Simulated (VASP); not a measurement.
Set up this calculation in VASP 6.6.1, as the native input.

```yaml
Task: single point
Functional: PBE
Dispersion: D3(BJ)
Potentials_or_basis: VASP PAW PBE potentials, release 64 (Ti_sv, O)
Cutoff: 600 eV
k_mesh: 9 × 6 × 3
Occupations: gaussian, width 0.05 eV
Spin: no spin polarisation
Dipole_correction: no
Further_INCAR_settings: ALGO = Normal; EDIFF = 1e-06; NBANDS = 60
```

The structure of TiO2 lies in POSCAR:

```
TiO2
1.0
    1.4862023626     -2.5741780023      0.0000000000
    1.4862023626     -0.8580593341     -4.8692577686
    9.4126149630      4.5763164487     -0.8115429614
Ti O
4 8
Direct
   -0.1583416667     -0.1583416667      0.9500500000
    0.4666583333     -0.0333416667      0.2000500000
   -0.0750083333     -0.0750083333      0.4500500000
    0.3833250000     -0.1166750000      0.7000500000
    0.8839287469      0.1820657564      0.1001534995
    0.3422620803      0.1403990897      0.3501534995
    0.8005954136      0.0987324231      0.6001534995
    0.2589287469      0.0570657564      0.8501534995
    0.5910545864      0.7929175770      0.0499465005
    0.0493879197      0.7512509103      0.2999465005
    0.5077212531      0.7095842436      0.5499465005
   -0.0339454136      0.6679175770      0.7999465005
```

This cell differs from its parent crystal: the part above a cut slid along it.

One way to write it, as run:

INCAR

```
PREC     = Accurate       # precision mode
ENCUT    = 600            # plane-wave cutoff, eV
EDIFF    = 1E-6           # SCF threshold, eV
ISMEAR   = 0              # smearing method
SIGMA    = 0.05           # smearing width, eV
LREAL    = False          # projectors in reciprocal space
LASPH    = True           # aspherical terms in the spheres
NELM     = 120            # most SCF steps
ALGO     = Normal         # electronic algorithm
ISIF     = 2              # what is computed and relaxed
LWAVE    = False          # write WAVECAR
LCHARG   = False          # write CHGCAR
GGA      = PE             # functional
IVDW     = 12             # dispersion correction
NBANDS   = 60             # bands
GGA_COMPAT= False
```

KPOINTS

```
regular mesh
0
Gamma
  9 6 3
```

Potentials or basis: VASP PAW PBE potentials, release 64 (Ti_sv, O).

The run is started by

```sh
$ cat potpaw_PBE.64/Ti_sv/POTCAR potpaw_PBE.64/O/POTCAR > POTCAR
$ mpirun -np 1 vasp_std > vasp.out
```

Results of the run:

```yaml
Pressure: 28.3 GPa
Largest_force: 57.931 eV/Å
Band_gap_on_the_k_mesh: 2.27 eV (least direct gap 2.49 eV)
Dispersion_energy_per_atom: -0.200 eV
```

Caveat: the cell differs from its parent crystal (the part above a cut slid along it); atoms lie so close that the PAW spheres overlap strongly, which falsifies energies and pressures; the stress differs along the axes, from 2 to 69 GPa; forces of over 1 eV/Å act on the atoms, so gaps and moduli don't describe the material at rest.

It took 18 min on 1 thread of Intel(R) Xeon(R) Platinum 8259CL CPU @ 2.50GHz (Skylake/Cascade Lake), on a shared host, peak memory 0.72 GiB.
